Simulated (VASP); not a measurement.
# Li2B3 in VASP: a series of runs

The runs below take Li2B3 through single point, with PBE.

Everything below comes from runs of VASP 6.6.1. Logs are shortened: lines on timing, memory, paths and dates and some standing lists are left out, and cuts for length are marked.

### 1 The cell of the first run

The typed cell holds 5 atoms: a = 3.568 Å, b = 3.568 Å, c = 4.092 Å, α = 90.00°, β = 90.00°, γ = 120.00°.

The cell was generated, and may not be a known phase.

### 2 Single point, PBE

File INCAR:

```
SYSTEM = Li2B3
PREC = Accurate
ENCUT = 750
EDIFF = 1E-6
ISMEAR = 0
SIGMA = 0.2
LREAL = .FALSE.
LASPH = .TRUE.
NELM = 120
ALGO = Normal
ISIF = 2
LWAVE = .FALSE.
LCHARG = .FALSE.
GGA = PE
NBANDS = 16
GGA_COMPAT = .FALSE.
```

File KPOINTS:

```
Automatic mesh
0
G
  4 4 5
  0 0 0
```

File POSCAR:

```
Li2B3
1.0
    3.5680784759      0.0000000000      0.0000000000
   -1.7840392379      3.0900466028      0.0000000000
    0.0000000000      0.0000000000      4.0921588188
Li B
2 3
Direct
    0.3333333333      0.6666666667      0.3559215297
    0.6666666667      0.3333333333      0.3559215297
    0.5000000000      0.0000000000      0.8559929269
    0.0000000000      0.5000000000      0.8559929269
    0.5000000000      0.5000000000      0.8559929269
```

Potentials or basis: VASP PAW PBE potentials, release 64 (Li_sv, B).

Launch:

```sh
cat potpaw_PBE.64/Li_sv/POTCAR potpaw_PBE.64/B/POTCAR > POTCAR
mpirun -np 1 vasp_std > vasp.out
```

OUTCAR:

```text
SYSTEM = Li2B3
   PREC = Accurate
   ENCUT = 750
   EDIFF = 1E-6
   ISMEAR = 0
   LREAL = .FALSE.
   LASPH = .TRUE.
   NELM = 120
   ISIF = 2
   GGA = PE

 ion  position               nearest neighbor table
   1  0.333  0.667  0.356-   2 2.06   2 2.06   2 2.06   3 2.29   4 2.29   5 2.29   3 2.29   4 2.29
                             5 2.29
   2  0.667  0.333  0.356-   1 2.06   1 2.06   1 2.06   3 2.29   4 2.29   5 2.29   3 2.29   4 2.29
                             5 2.29
   3  0.500  0.000  0.856-   5 1.78   5 1.78   4 1.78   4 1.78   1 2.29   2 2.29   1 2.29   2 2.29

   4  0.000  0.500  0.856-   5 1.78   5 1.78   3 1.78   3 1.78   1 2.29   2 2.29   1 2.29   2 2.29

   5  0.500  0.500  0.856-   3 1.78   3 1.78   4 1.78   4 1.78   1 2.29   2 2.29   1 2.29   2 2.29

  LATTYP: Found a hexagonal cell.
 ALAT       =     3.5680784759
 C/A-ratio  =     1.1468802736

  Lattice vectors:

 A1 = (   3.5680784759,   0.0000000000,   0.0000000000)
 A2 = (  -1.7840392379,   3.0900466028,   0.0000000000)
 A3 = (   0.0000000000,   0.0000000000,   4.0921588188)

Analysis of symmetry for initial positions (statically):
=====================================================================
 Subroutine PRICEL returns:
 Original cell was already a primitive cell.

 Routine SETGRP: Setting up the symmetry group for a
 hexagonal supercell.

 Subroutine GETGRP returns: Found 12 space group operations
 (whereof 12 operations were pure point group operations)
 out of a pool of 24 trial point group operations.

The static configuration has the point symmetry C_6v.

Analysis of symmetry for dynamics (positions and initial velocities):
=====================================================================
 Subroutine PRICEL returns:
 Original cell was already a primitive cell.

 Routine SETGRP: Setting up the symmetry group for a
 hexagonal supercell.

 Subroutine GETGRP returns: Found 12 space group operations
 (whereof 12 operations were pure point group operations)
 out of a pool of 24 trial point group operations.

The dynamic configuration has the point symmetry C_6v.

 Subroutine INISYM returns: Found 12 space group operations
 (whereof 12 operations are pure point group operations),
 and found     1 'primitive' translations

----------------------------------------------------------------------------------------

                                     Primitive cell

  volume of cell :      45.1182

  direct lattice vectors                    reciprocal lattice vectors
     3.568078476  0.000000000  0.000000000     0.280262894  0.161809857  0.000000000
    -1.784039238  3.090046603  0.000000000     0.000000000  0.323619715  0.000000000
     0.000000000  0.000000000  4.092158819     0.000000000  0.000000000  0.244369792

  length of vectors
     3.568078476  3.568078476  4.092158819     0.323619715  0.323619715  0.244369792

  position of ions in fractional coordinates (direct lattice)
     0.333333333  0.666666667  0.355921530
     0.666666667  0.333333333  0.355921530
     0.500000000  0.000000000  0.855992927
     1.000000000  0.500000000  0.855992927
     0.500000000  0.500000000  0.855992927

  ion indices of the primitive-cell ions
   primitive index   ion index
                 1           1
                 2           2
                 3           3
                 4           4
                 5           5

----------------------------------------------------------------------------------------

 KPOINTS: Automatic mesh

Automatic generation of k-mesh.
 Grid dimensions read from file:
 generate k-points for:    4    4    5

 Generating k-lattice:

  Cartesian coordinates                     Fractional coordinates (reciprocal lattice)
     0.070065724  0.040452464  0.000000000     0.250000000 -0.000000000  0.000000000
     0.000000000  0.080904929  0.000000000     0.000000000  0.250000000  0.000000000
     0.000000000  0.000000000  0.048873958     0.000000000  0.000000000  0.200000000

  Length of vectors
     0.080904929  0.080904929  0.048873958

  Shift w.r.t. Gamma in fractional coordinates (k-lattice)
     0.000000000  0.000000000  0.000000000

 Subroutine IBZKPT returns following result:
 ===========================================

 Found     12 irreducible k-points:

 Following reciprocal coordinates:
            Coordinates               Weight
  0.000000  0.000000  0.000000      1.000000
  0.250000  0.000000  0.000000      6.000000
  0.500000  0.000000  0.000000      3.000000
  0.250000  0.250000  0.000000      6.000000
  0.000000  0.000000  0.200000      2.000000
  0.250000  0.000000  0.200000     12.000000
  0.500000  0.000000  0.200000      6.000000
  0.250000  0.250000  0.200000     12.000000
  0.000000  0.000000  0.400000      2.000000
  0.250000  0.000000  0.400000     12.000000
  0.500000  0.000000  0.400000      6.000000
  0.250000  0.250000  0.400000     12.000000
   k-points           NKPTS =     12   k-points in BZ     NKDIM =     12   number of bands    NBANDS=     16
   number of dos      NEDOS =    301   number of ions     NIONS =      5
   total plane-waves  NPLWV =  40960
   dimension x,y,z NGX =    32 NGY =   32 NGZ =   40
   dimension x,y,z NGXF=    64 NGYF=   64 NGZF=   80
   ions per type =               2   3
   NGX,Y,Z   is equivalent  to a cutoff of  14.91, 14.91, 16.25 a.u.
   NGXF,Y,Z  is equivalent  to a cutoff of  29.82, 29.82, 32.50 a.u.
 SYSTEM =  Li2B3
   PREC   = accura    normal or accurate (medium, high low for compatibility)
   ISTART =      0    job   : 0-new  1-cont  2-samecut
   ICHARG =      2    charge: 1-file 2-atom 10-const
   ISPIN  =      1    spin polarized calculation?
   LNONCOLLINEAR =      F non collinear calculations
   LSORBIT =      F    spin-orbit coupling
   LASPH  =      T    aspherical Exc in radial PAW
   ENCUT  =  750.0 eV  55.12 Ry    7.42 a.u.   7.97  7.97  9.14*2*pi/ulx,y,z
   NELM   =    120;   NELMIN=  2; NELMDL= -5     # of ELM steps
   EDIFF  = 0.1E-05   stopping-criterion for ELM
   LREAL  =      F    real-space projection
   EDIFFG = 0.1E-04   stopping-criterion for IOM
   NSW    =      0    number of steps for IOM
   IBRION =     -1    ionic relax: 0-MD 1-quasi-New 2-CG
   NFREE  =      0    steps in history (QN), initial steepest desc. (CG)
   ISIF   =      2    stress and relaxation
   ISYM   =      2    0-nonsym 1-usesym 2-fastsym
   POTIM  = 0.5000    time-step for ionic-motion
   TEBEG  =    0.0;   TEEND  =   0.0 temperature during run
   PSTRESS=    0.0 pullay stress
   NELECT =      15.0000    total number of electrons
   NUPDOWN=      -1.0000    fix difference up-down
   EMIN   =  10.00;   EMAX   =-10.00  energy-range for DOS
   EFERMI =   0.00;   METHOD = LEGACY
   ISMEAR =     0;   SIGMA  =   0.20  broadening in eV -4-tet -1-fermi 0-gaus
   EFERMI_NEDOS =   21; number of points for ismear=-14 and -15
   IALGO  =     38    algorithm
   IMIX   =      4    mixing-type and parameters
     AMIX     =   0.40;   BMIX     =  1.00
     AMIX_MAG =   1.60;   BMIX_MAG =  1.00
  volume/ion in A,a.u.               =       9.02        60.89
  Fermi-wavevector in a.u.,A,eV,Ry     =   1.134109  2.143154 17.499843  1.286202
  Thomas-Fermi vector in A             =   2.270812
   LORBIT       =      0    0 simple, 1 ext, 2 COOP (PROOUT), +10 PAW based schemes
   GGA     = PE    functional components
   LHFCALC =     F    Hartree Fock is set to
   AEXX    =    0.0000 exact exchange contribution
   IVDW    =     0    specifies the selected vdW correction
   LEPSILON=     F    determine dielectric tensor
   LRPA    =     F    only Hartree local field effects (RPA)
 non-spin polarized calculation
 Gauss-broadening in eV      SIGMA  =   0.20
  energy-cutoff  :      750.00
  volume of cell :       45.12
 maximum number of plane-waves:      2118
 NGX is ok and might be reduce to    32

 number of electron      15.0000006 magnetization

 Free energy of the ion-electron system (eV)
  ---------------------------------------------------
  ext. energy  EPLUGINS =         0.00000000
  ---------------------------------------------------
  free energy    TOTEN  =       -21.45853016 eV

  energy without entropy =      -21.42511834  energy(sigma->0) =      -21.44182425

 E-fermi :   4.4123     XC(G=0): -10.0692

 val. band max:        4.1366750151   @ k =   0.2500   0.2500   0.4000
 cond. band min:       4.4507095670   @ k =   0.2500   0.2500   0.2000
 fundamental gap:      0.3140345519
 Fermi energy:         4.4122565405

 k-point     1 :       0.0000    0.0000    0.0000
  band No.  band energies     occupation
      1     -42.4957      2.00000
      2     -42.1020      2.00000
      3      -8.2776      2.00000
      4      -2.0380      2.00000
      5      -1.0887      2.00000
      6       2.9550      2.00000
[... 8 lines left out ...]
     15      14.3905      0.00000
     16      14.3905      0.00000

 k-point     2 :       0.2500    0.0000    0.0000
  band No.  band energies     occupation
      1     -42.4454      2.00000
      2     -42.1521      2.00000
      3      -7.6224      2.00000
      4      -3.1288      2.00000
      5      -0.2650      2.00000
      6       0.9672      2.00000
[... 8 lines left out ...]
     15      15.7279      0.00000
     16      16.1230      0.00000

 k-point     3 :       0.5000    0.0000    0.0000
  band No.  band energies     occupation
      1     -42.3641      2.00000
      2     -42.2331      2.00000
      3      -6.1764      2.00000
      4      -5.1155      2.00000
      5       0.0609      2.00000
      6       1.4020      2.00000
[... 8 lines left out ...]
     15      14.5553      0.00000
     16      14.7300      0.00000

 k-point     4 :       0.2500    0.2500    0.0000
  band No.  band energies     occupation
      1     -42.3642      2.00000
      2     -42.2331      2.00000
      3      -6.4113      2.00000
      4      -4.4713      2.00000
      5      -1.5816      2.00000
      6       1.2539      2.00000
[... 8 lines left out ...]
     15      15.0628      0.00000
     16      17.4338      0.00000

 k-point     5 :       0.0000    0.0000    0.2000
  band No.  band energies     occupation
      1     -42.4956      2.00000
      2     -42.1020      2.00000
      3      -8.2808      2.00000
      4      -2.0788      2.00000
      5      -1.2935      2.00000
      6       3.0151      2.00000
[... 8 lines left out ...]
     15      14.5141      0.00000
     16      14.8050      0.00000

 k-point     6 :       0.2500    0.0000    0.2000
  band No.  band energies     occupation
      1     -42.4453      2.00000
      2     -42.1520      2.00000
      3      -7.6237      2.00000
      4      -3.1462      2.00000
      5      -0.5118      2.00000
      6       1.1027      2.00000
[... 8 lines left out ...]
     15      15.3843      0.00000
     16      16.0896      0.00000

 k-point     7 :       0.5000    0.0000    0.2000
  band No.  band energies     occupation
      1     -42.3640      2.00000
      2     -42.2330      2.00000
      3      -6.1959      2.00000
      4      -5.0856      2.00000
      5       0.1191      2.00000
      6       1.2683      2.00000
[... 8 lines left out ...]
     15      13.9611      0.00000
     16      16.2207      0.00000

 k-point     8 :       0.2500    0.2500    0.2000
  band No.  band energies     occupation
      1     -42.3641      2.00000
      2     -42.2330      2.00000
      3      -6.4168      2.00000
      4      -4.4838      2.00000
      5      -1.4343      2.00000
      6       1.0295      2.00000
[... 8 lines left out ...]
     15      14.9185      0.00000
     16      17.2260      0.00000

 k-point     9 :       0.0000    0.0000    0.4000
  band No.  band energies     occupation
      1     -42.4955      2.00000
      2     -42.1018      2.00000
      3      -8.2859      2.00000
      4      -2.1435      2.00000
      5      -1.5785      2.00000
      6       3.1170      2.00000
[... 8 lines left out ...]
     15      13.3713      0.00000
     16      13.4497      0.00000

 k-point    10 :       0.2500    0.0000    0.4000
  band No.  band energies     occupation
      1     -42.4452      2.00000
      2     -42.1518      2.00000
      3      -7.6262      2.00000
      4      -3.1745      2.00000
      5      -0.8231      2.00000
      6       1.2843      2.00000
[... 8 lines left out ...]
     15      15.1160      0.00000
     16      16.0310      0.00000

 k-point    11 :       0.5000    0.0000    0.4000
  band No.  band energies     occupation
      1     -42.3638      2.00000
      2     -42.2329      2.00000
      3      -6.2277      2.00000
      4      -5.0373      2.00000
      5       0.3148      2.00000
      6       1.0796      2.00000
[... 8 lines left out ...]
     15      14.8970      0.00000
     16      16.1810      0.00000

 k-point    12 :       0.2500    0.2500    0.4000
  band No.  band energies     occupation
      1     -42.3639      2.00000
      2     -42.2328      2.00000
      3      -6.4264      2.00000
      4      -4.5044      2.00000
      5      -1.1299      2.00000
      6       0.6664      2.00000
[... 8 lines left out ...]
     15      14.5686      0.00000
     16      16.0348      0.00000

------------------------ aborting loop because EDIFF is reached ----------------------------------------

  FORCE on cell =-STRESS in cart. coord.  units (eV):
  Direction    XX          YY          ZZ          XY          YZ          ZX
  --------------------------------------------------------------------------------------
  -------------------------------------------------------------------------------------
  Total       -0.1441622     -0.1441622      0.0846108     -0.0000000      0.0000000      0.0000000
  in kB       -5.1192941     -5.1192941      3.0045837     -0.0000000      0.0000000      0.0000000
  external PRESSURE =      -2.4113348 kB  Pullay stress =       0.0000000 kB

 VOLUME and BASIS-vectors are now :
 -----------------------------------------------------------------------------
  energy-cutoff  :      750.00
  volume of cell :       45.12
      direct lattice vectors                 reciprocal lattice vectors
     3.568078476  0.000000000  0.000000000     0.280262894  0.161809857  0.000000000
    -1.784039238  3.090046603  0.000000000     0.000000000  0.323619715  0.000000000
     0.000000000  0.000000000  4.092158819     0.000000000  0.000000000  0.244369792

 POSITION                                       TOTAL-FORCE (eV/Angst)
 -----------------------------------------------------------------------------------
     -0.00000      2.06003      1.45649         0.000000     -0.000000      0.002185
      1.78404      1.03002      1.45649        -0.000000      0.000000      0.002185
      1.78404      0.00000      3.50286         0.000000      0.000000     -0.001457
     -0.89202      1.54502      3.50286         0.000000     -0.000000     -0.001457
      0.89202      1.54502      3.50286         0.000000      0.000000     -0.001457
 -----------------------------------------------------------------------------------
    total drift:                               -0.000000     -0.000000      0.000038

  FREE ENERGIE OF THE ION-ELECTRON SYSTEM (eV)
  ---------------------------------------------------
  free  energy   TOTEN  =       -21.4585301552 eV

  energy  without entropy=      -21.4251183380  energy(sigma->0) =      -21.44182425
```

It took 16 s on 1 thread of AMD EPYC 7R13, shared host; peak memory 0.18 GiB.

What came out:

| Quantity | Value |
| --- | --- |
| Free energy | -21.4585 eV |
| Pressure | -0.2 GPa |
| Band gap on the k mesh | zero (an odd number of electrons rules out a gap without spin polarisation) |

Forces on the atoms (eV/Å):
```
Li   0.000  0.000  0.002
Li   0.000  0.000  0.002
B    0.000  0.000 -0.001
B    0.000  0.000 -0.001
B    0.000  0.000 -0.001
```

Stress tensor (GPa, compression positive):
```
-0.51  0.00  0.00
 0.00 -0.51  0.00
 0.00  0.00  0.30
```

Levels at points of the mesh, in eV from the Fermi level:
| k point | band 3 | band 4 | band 5 | band 6 | band 7 | band 8 | band 9 | band 10 | band 11 | band 12 |
| --- | --- | --- | --- | --- | --- | --- | --- | --- | --- | --- |
| (0.00, 0.00, 0.00) | -12.69 | -6.45 | -5.50 | -1.46 | -1.46 | 1.45 | 1.45 | 1.62 | 5.79 | 5.79 |
| (0.50, 0.00, 0.00) | -10.59 | -9.53 | -4.35 | -3.01 | -2.85 | -0.80 | 2.54 | 4.15 | 4.80 | 5.86 |

Caveat: the k points lie up to 0.51 Å⁻¹ apart, too coarse for converged energies and pressures of a metal; an odd number of electrons without spin polarisation forces a metal; a magnetic or distorted state may lie lower.

[end of part 1 of 3]

The gap in the log of VASP goes by the Fermi energy; the results here count the filled bands.